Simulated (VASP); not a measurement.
# Li26SnF27 (a cell with a defect) in VASP: single point with PBE

Aim: the single point of Li26SnF27 (a cell with a defect) with PBE.

Everything below comes from runs of VASP 6.6.1. Logs are shortened: lines on timing, memory, paths and dates and some standing lists are left out, and cuts for length are marked.

## Step 1: The cell of the first run

The cell holds a defect, 54 atoms: a = 8.545 Å, b = 8.545 Å, c = 8.545 Å, α = 60.00°, β = 60.00°, γ = 60.00°.

## Step 2: Single point, PBE

Contents of INCAR:

```
SYSTEM = Li26SnF27
ALGO     = Normal         ! electronic algorithm
EDIFF    = 1E-6           ! SCF threshold, eV
ENCUT    = 520            ! plane-wave cutoff, eV
GGA      = PE             ! functional
ISIF     = 2              ! what is computed and relaxed
ISMEAR   = -1             ! smearing method
LASPH    = .True.         ! aspherical terms in the spheres
LCHARG   = .False.        ! write CHGCAR
LREAL    = Auto         
LWAVE    = .False.        ! write WAVECAR
NBANDS   = 174            ! bands
NELECT   = 280.0        
NELM     = 60             ! most SCF steps
PREC     = Accurate       ! precision mode
SIGMA    = 0.01           ! smearing width, eV
```

Contents of KPOINTS:

```
k-points
0
Gamma
  3 3 3
  0 0 0
```

Contents of POSCAR:

```
Li26SnF27
1.0
    0.0000000000      6.0420000000      6.0420000000
    6.0420000000      0.0000000000      6.0420000000
    6.0420000000      6.0420000000      0.0000000000
Sn Li F
1 26 27
Direct
    0.0000000000      0.0000000000      0.0000000000
    0.0000000000      0.0000000000      0.3490319074
    0.0000000000      0.0000000000      0.6509680926
    0.0000000000      0.3490319074      0.0000000000
   -0.0012632144      0.3337544048      0.3337544048
    0.0000000000      0.3490319074      0.6509680926
    0.0000000000      0.6509680926      0.0000000000
    0.0000000000      0.6509680926      0.3490319074
    0.0012632144      0.6662455952      0.6662455952
    0.3490319074      0.0000000000      0.0000000000
    0.3337544048     -0.0012632144      0.3337544048
    0.3490319074      0.0000000000      0.6509680926
    0.3337544048      0.3337544048     -0.0012632144
    0.3337544048      0.3337544048      0.3337544048
    0.3393752046      0.3393752046      0.6606247954
    0.3490319074      0.6509680926      0.0000000000
    0.3393752046      0.6606247954      0.3393752046
    0.3393752046      0.6606247954      0.6606247954
    0.6509680926      0.0000000000      0.0000000000
    0.6509680926      0.0000000000      0.3490319074
    0.6662455952      0.0012632144      0.6662455952
    0.6509680926      0.3490319074      0.0000000000
    0.6606247954      0.3393752046      0.3393752046
    0.6606247954      0.3393752046      0.6606247954
    0.6662455952      0.6662455952      0.0012632144
    0.6606247954      0.6606247954      0.3393752046
    0.6662455952      0.6662455952      0.6662455952
    0.1659918222      0.1659918222      0.1659918222
    0.1659918222      0.1659918222      0.5020245335
    0.1863914654      0.1863914654      0.8136085346
    0.1659918222      0.5020245335      0.1659918222
    0.1669666545      0.5000000000      0.5000000000
    0.1669666545      0.5000000000      0.8330333455
    0.1863914654      0.8136085346      0.1863914654
    0.1669666545      0.8330333455      0.5000000000
    0.1863914654      0.8136085346      0.8136085346
    0.5020245335      0.1659918222      0.1659918222
    0.5000000000      0.1669666545      0.5000000000
    0.5000000000      0.1669666545      0.8330333455
    0.5000000000      0.5000000000      0.1669666545
    0.5000000000      0.5000000000      0.5000000000
    0.5000000000      0.5000000000      0.8330333455
    0.5000000000      0.8330333455      0.1669666545
    0.5000000000      0.8330333455      0.5000000000
    0.4979754665      0.8340081778      0.8340081778
    0.8136085346      0.1863914654      0.1863914654
    0.8330333455      0.1669666545      0.5000000000
    0.8136085346      0.1863914654      0.8136085346
    0.8330333455      0.5000000000      0.1669666545
    0.8330333455      0.5000000000      0.5000000000
    0.8340081778      0.4979754665      0.8340081778
    0.8136085346      0.8136085346      0.1863914654
    0.8340081778      0.8340081778      0.4979754665
    0.8340081778      0.8340081778      0.8340081778
```

Potentials or basis: VASP PAW PBE potentials, release 64 (Sn_d, Li_sv, F).

Launch:

```bash
cat potpaw_PBE.64/Sn_d/POTCAR potpaw_PBE.64/Li_sv/POTCAR potpaw_PBE.64/F/POTCAR > POTCAR
mpirun -np 1 vasp_std > vasp.out
```

OUTCAR:

```text
SYSTEM = Li26SnF27
   EDIFF = 1E-6
   ENCUT = 520
   GGA = PE
   ISIF = 2
   ISMEAR = -1
   LASPH = .True.
   LREAL = Auto
   NELECT = 280.0
   NELM = 60
   PREC = Accurate

 ion  position               nearest neighbor table
   1  0.000  0.000  0.000-  30 2.25  34 2.25  36 2.25  46 2.25  48 2.25  52 2.25  10 2.98  12 2.98
                            16 2.98  19 2.98  20 2.98  22 2.98   2 2.98   3 2.98   4 2.98   6 2.98
   2  0.000  0.000  0.349-  35 1.92  47 1.92  28 2.01  53 2.01  34 2.11  46 2.11   3 2.58   1 2.98

   3  0.000  0.000  0.651-  35 1.92  47 1.92  54 2.01  29 2.01  48 2.11  36 2.11   2 2.58   1 2.98

   4  0.000  0.349  0.000-  33 1.92  49 1.92  28 2.01  51 2.01  30 2.11  46 2.11   7 2.58   1 2.98

   5  0.999  0.334  0.334-  47 2.01  49 2.01  50 2.01  28 2.03  31 2.03  29 2.03
   6  0.000  0.349  0.651-  32 1.92  50 1.92  29 2.01  51 2.01  30 2.11  48 2.11   8 2.58   1 2.98

   7  0.000  0.651  0.000-  33 1.92  49 1.92  54 2.01  31 2.01  52 2.11  36 2.11   4 2.58   1 2.98

   8  0.000  0.651  0.349-  32 1.92  50 1.92  31 2.01  53 2.01  52 2.11  34 2.11   6 2.58   1 2.98

   9  0.001  0.666  0.666-  33 2.01  35 2.01  32 2.01  54 2.03  53 2.03  51 2.03
  10  0.349  0.000  0.000-  39 1.92  43 1.92  28 2.01  45 2.01  34 2.11  30 2.11  19 2.58   1 2.98

  11  0.334  0.999  0.334-  35 2.01  43 2.01  44 2.01  28 2.03  29 2.03  37 2.03
  12  0.349  0.000  0.651-  38 1.92  44 1.92  29 2.01  45 2.01  36 2.11  30 2.11  20 2.58   1 2.98
[... 45 lines left out ...]
  53  0.834  0.834  0.498-   8 2.01  20 2.01   2 2.01  27 2.03  21 2.03   9 2.03
  54  0.834  0.834  0.834-   3 2.01   7 2.01  19 2.01   9 2.03  21 2.03  25 2.03

  LATTYP: Found a face centered cubic cell.
 ALAT       =    12.0840000000

  Lattice vectors:

 A1 = (   0.0000000000,   6.0420000000,   6.0420000000)
 A2 = (   6.0420000000,   0.0000000000,   6.0420000000)
 A3 = (   6.0420000000,   6.0420000000,   0.0000000000)

Analysis of symmetry for initial positions (statically):
=====================================================================
 Subroutine PRICEL returns:
 Original cell was already a primitive cell.

 Routine SETGRP: Setting up the symmetry group for a
 face centered cubic supercell.

 Subroutine GETGRP returns: Found 48 space group operations
 (whereof 48 operations were pure point group operations)
 out of a pool of 48 trial point group operations.

The static configuration has the point symmetry O_h .

Analysis of symmetry for dynamics (positions and initial velocities):
=====================================================================
 Subroutine PRICEL returns:
 Original cell was already a primitive cell.

 Routine SETGRP: Setting up the symmetry group for a
 face centered cubic supercell.

 Subroutine GETGRP returns: Found 48 space group operations
 (whereof 48 operations were pure point group operations)
 out of a pool of 48 trial point group operations.

The dynamic configuration has the point symmetry O_h .

 Subroutine INISYM returns: Found 48 space group operations
 (whereof 48 operations are pure point group operations),
 and found     1 'primitive' translations

----------------------------------------------------------------------------------------

                                     Primitive cell

  volume of cell :     441.1357

  direct lattice vectors                    reciprocal lattice vectors
     0.000000000  6.042000000  6.042000000    -0.082754055  0.082754055  0.082754055
     6.042000000  0.000000000  6.042000000     0.082754055 -0.082754055  0.082754055
     6.042000000  6.042000000  0.000000000     0.082754055  0.082754055 -0.082754055

  length of vectors
     8.544678344  8.544678344  8.544678344     0.143334228  0.143334228  0.143334228

  position of ions in fractional coordinates (direct lattice)
     0.000000000  0.000000000  0.000000000
     0.000000000  0.000000000  0.349031907
     0.000000000  0.000000000  0.650968093
     0.000000000  0.349031907  0.000000000
     0.998736786  0.333754405  0.333754405
     0.000000000  0.349031907  0.650968093
[... 46 lines left out ...]
     0.834008178  0.834008178  0.497975467
     0.834008178  0.834008178  0.834008178

  ion indices of the primitive-cell ions
   primitive index   ion index
                 1           1
                 2           2
                 3           3
                 4           4
                 5           5
                 6           6
[... 46 lines left out ...]
                53          53
                54          54

----------------------------------------------------------------------------------------

 KPOINTS: k-points

Automatic generation of k-mesh.
 Grid dimensions read from file:
 generate k-points for:    3    3    3

 Generating k-lattice:

  Cartesian coordinates                     Fractional coordinates (reciprocal lattice)
    -0.027584685  0.027584685  0.027584685     0.333333333  0.000000000  0.000000000
     0.027584685 -0.027584685  0.027584685     0.000000000  0.333333333  0.000000000
     0.027584685  0.027584685 -0.027584685     0.000000000  0.000000000  0.333333333

  Length of vectors
     0.047778076  0.047778076  0.047778076

  Shift w.r.t. Gamma in fractional coordinates (k-lattice)
     0.000000000  0.000000000  0.000000000

 Subroutine IBZKPT returns following result:
 ===========================================

 Found      4 irreducible k-points:

 Following reciprocal coordinates:
            Coordinates               Weight
  0.000000  0.000000  0.000000      1.000000
  0.333333  0.000000  0.000000      8.000000
  0.333333  0.333333  0.000000      6.000000
 -0.333333  0.333333  0.000000     12.000000
   k-points           NKPTS =      4   k-points in BZ     NKDIM =      4   number of bands    NBANDS=    174
   number of dos      NEDOS =    301   number of ions     NIONS =     54
   total plane-waves  NPLWV = 262144
   dimension x,y,z NGX =    64 NGY =   64 NGZ =   64
   dimension x,y,z NGXF=   128 NGYF=  128 NGZF=  128
   ions per type =               1  26  27
   NGX,Y,Z   is equivalent  to a cutoff of  12.45, 12.45, 12.45 a.u.
   NGXF,Y,Z  is equivalent  to a cutoff of  24.90, 24.90, 24.90 a.u.
 SYSTEM =  Li26SnF27
   PREC   = accura    normal or accurate (medium, high low for compatibility)
   ISTART =      0    job   : 0-new  1-cont  2-samecut
   ICHARG =      2    charge: 1-file 2-atom 10-const
   ISPIN  =      1    spin polarized calculation?
   LNONCOLLINEAR =      F non collinear calculations
   LSORBIT =      F    spin-orbit coupling
   LASPH  =      T    aspherical Exc in radial PAW
   ENCUT  =  520.0 eV  38.22 Ry    6.18 a.u.  15.89 15.89 15.89*2*pi/ulx,y,z
   NELM   =     60;   NELMIN=  2; NELMDL= -5     # of ELM steps
   EDIFF  = 0.1E-05   stopping-criterion for ELM
   LREAL  =      T    real-space projection
   EDIFFG = 0.1E-04   stopping-criterion for IOM
   NSW    =      0    number of steps for IOM
   IBRION =     -1    ionic relax: 0-MD 1-quasi-New 2-CG
   NFREE  =      0    steps in history (QN), initial steepest desc. (CG)
   ISIF   =      2    stress and relaxation
   ISYM   =      2    0-nonsym 1-usesym 2-fastsym
   POTIM  = 0.5000    time-step for ionic-motion
   TEBEG  =    0.0;   TEEND  =   0.0 temperature during run
   PSTRESS=    0.0 pullay stress
   NELECT =     280.0000    total number of electrons
   NUPDOWN=      -1.0000    fix difference up-down
   EMIN   =  10.00;   EMAX   =-10.00  energy-range for DOS
   EFERMI =   0.00;   METHOD = LEGACY
   ISMEAR =    -1;   SIGMA  =   0.01  broadening in eV -4-tet -1-fermi 0-gaus
   EFERMI_NEDOS =   21; number of points for ismear=-14 and -15
   IALGO  =     38    algorithm
   IMIX   =      4    mixing-type and parameters
     AMIX     =   0.40;   BMIX     =  1.00
     AMIX_MAG =   1.60;   BMIX_MAG =  1.00
  volume/ion in A,a.u.               =       8.17        55.13
  Fermi-wavevector in a.u.,A,eV,Ry     =   1.406922  2.658698 26.931786  1.979430
  Thomas-Fermi vector in A             =   2.529234
   LORBIT       =      0    0 simple, 1 ext, 2 COOP (PROOUT), +10 PAW based schemes
   GGA     = PE    functional components
   LHFCALC =     F    Hartree Fock is set to
   AEXX    =    0.0000 exact exchange contribution
   IVDW    =     0    specifies the selected vdW correction
   LEPSILON=     F    determine dielectric tensor
   LRPA    =     F    only Hartree local field effects (RPA)
 non-spin polarized calculation
  energy-cutoff  :      520.00
  volume of cell :      441.14
 maximum number of plane-waves:     11935
   NGX = 31   NGY = 31   NGZ = 31

 number of electron     280.0000063 magnetization

 Free energy of the ion-electron system (eV)
  ---------------------------------------------------
  ext. energy  EPLUGINS =         0.00000000
  ---------------------------------------------------
  free energy    TOTEN  =      -259.87368553 eV

  energy without entropy =     -259.87368553  energy(sigma->0) =     -259.87368553

 E-fermi :   3.0111     XC(G=0): -10.1634

 val. band max:        2.6301078766   @ k =  -0.3333   0.3333   0.0000
 cond. band min:       7.3502012350   @ k =   0.3333   0.0000   0.0000
 fundamental gap:      4.7200933584
 Fermi energy:         3.0111154171

 k-point     1 :       0.0000    0.0000    0.0000
  band No.  band energies     occupation
      1     -41.3550      2.00000
      2     -41.3380      2.00000
      3     -41.3380      2.00000
      4     -41.3380      2.00000
      5     -41.3312      2.00000
      6     -41.3312      2.00000
[... 609 lines left out ...]
    151      11.3852      0.00000
    152      11.4764      0.00000
 [bands above 152 left out]

------------------------ aborting loop because EDIFF is reached ----------------------------------------

  FORCE on cell =-STRESS in cart. coord.  units (eV):
  Direction    XX          YY          ZZ          XY          YZ          ZX
  --------------------------------------------------------------------------------------
  -------------------------------------------------------------------------------------
  Total       12.1411639     12.1411639     12.1411639     -0.0000000      0.0000000     -0.0000000
  in kB       44.0959544     44.0959544     44.0959544     -0.0000000      0.0000000     -0.0000000
  external PRESSURE =      44.0959544 kB  Pullay stress =       0.0000000 kB

 VOLUME and BASIS-vectors are now :
 -----------------------------------------------------------------------------
  energy-cutoff  :      520.00
  volume of cell :      441.14
      direct lattice vectors                 reciprocal lattice vectors
     0.000000000  6.042000000  6.042000000    -0.082754055  0.082754055  0.082754055
     6.042000000  0.000000000  6.042000000     0.082754055 -0.082754055  0.082754055
     6.042000000  6.042000000  0.000000000     0.082754055  0.082754055 -0.082754055

 POSITION                                       TOTAL-FORCE (eV/Angst)
 -----------------------------------------------------------------------------------
      0.00000      0.00000      0.00000        -0.000000     -0.000000      0.000000
      2.10885      2.10885      0.00000        -0.000594     -0.000594      0.000000
      3.93315      3.93315      0.00000         0.000594      0.000594      0.000000
      2.10885      0.00000      2.10885        -0.000594     -0.000000     -0.000594
      4.03309      8.05091      8.05091        -0.003865      0.003865      0.003865
      6.04200      3.93315      2.10885        -0.000000      0.000594     -0.000594
[... 46 lines left out ...]
      8.04785      8.04785     10.07815        -0.013073     -0.013073      0.013073
     10.07815     10.07815     10.07815         0.013073      0.013073      0.013073
 -----------------------------------------------------------------------------------
    total drift:                                0.000000      0.000000      0.000000

  FREE ENERGIE OF THE ION-ELECTRON SYSTEM (eV)
  ---------------------------------------------------
  free  energy   TOTEN  =      -259.8736855272 eV

  energy  without entropy=     -259.8736855272  energy(sigma->0) =     -259.87368553
```

It took 16 min on 1 thread of Intel Xeon (Emerald Rapids), shared host; peak memory 0.67 GiB.

What came out:

- Free energy: -259.8737 eV
- Largest force: 0.023 eV/Å

Forces in eV/Å, atoms in the order of the input:
```
Sn   0.000  0.000  0.000
Li  -0.001 -0.001  0.000
Li   0.001  0.001  0.000
Li  -0.001  0.000 -0.001
Li  -0.004  0.004  0.004
Li   0.000  0.001 -0.001
Li   0.001  0.000  0.001
Li   0.000 -0.001  0.001
Li   0.004 -0.004 -0.004
Li   0.000 -0.001 -0.001
Li   0.004 -0.004  0.004
Li   0.001  0.000 -0.001
Li   0.004  0.004 -0.004
Li  -0.004 -0.004 -0.004
Li   0.000  0.000 -0.022
Li   0.001 -0.001  0.000
Li   0.000 -0.022  0.000
Li   0.022  0.000  0.000
Li   0.000  0.001  0.001
Li  -0.001  0.000  0.001
Li  -0.004  0.004 -0.004
Li  -0.001  0.001  0.000
Li  -0.022  0.000  0.000
Li   0.000  0.022  0.000
Li  -0.004 -0.004  0.004
Li   0.000  0.000  0.022
Li   0.004  0.004  0.004
F   -0.013 -0.013 -0.013
F    0.013  0.013 -0.013
F    0.000  0.000  0.017
F    0.013 -0.013  0.013
F    0.000  0.016  0.016
F   -0.016  0.000  0.016
F    0.000  0.017  0.000
F   -0.016  0.016  0.000
F   -0.017  0.000  0.000
F   -0.013  0.013  0.013
F    0.016  0.000  0.016
F    0.000 -0.016  0.016
F    0.016  0.016  0.000
F    0.000  0.000  0.000
F   -0.016 -0.016  0.000
F    0.000  0.016 -0.016
F   -0.016  0.000 -0.016
F    0.013 -0.013 -0.013
F    0.017  0.000  0.000
F    0.016 -0.016  0.000
F    0.000 -0.017  0.000
F    0.016  0.000 -0.016
F    0.000 -0.016 -0.016
F   -0.013  0.013 -0.013
F    0.000  0.000 -0.017
F   -0.013 -0.013  0.013
F    0.013  0.013  0.013
```

Caveat: the cell carries a net charge on a neutralising background, which shifts energy and pressure; the cell is charged against a uniform background, so pressure and absolute levels hang on convention; the cutoff is under 1.25 times the usual one of these potentials, so pressure, stress and relaxed cells hold a basis-set (Pulay) error; spin-orbit coupling is left out, which moves the levels of the heavy elements.
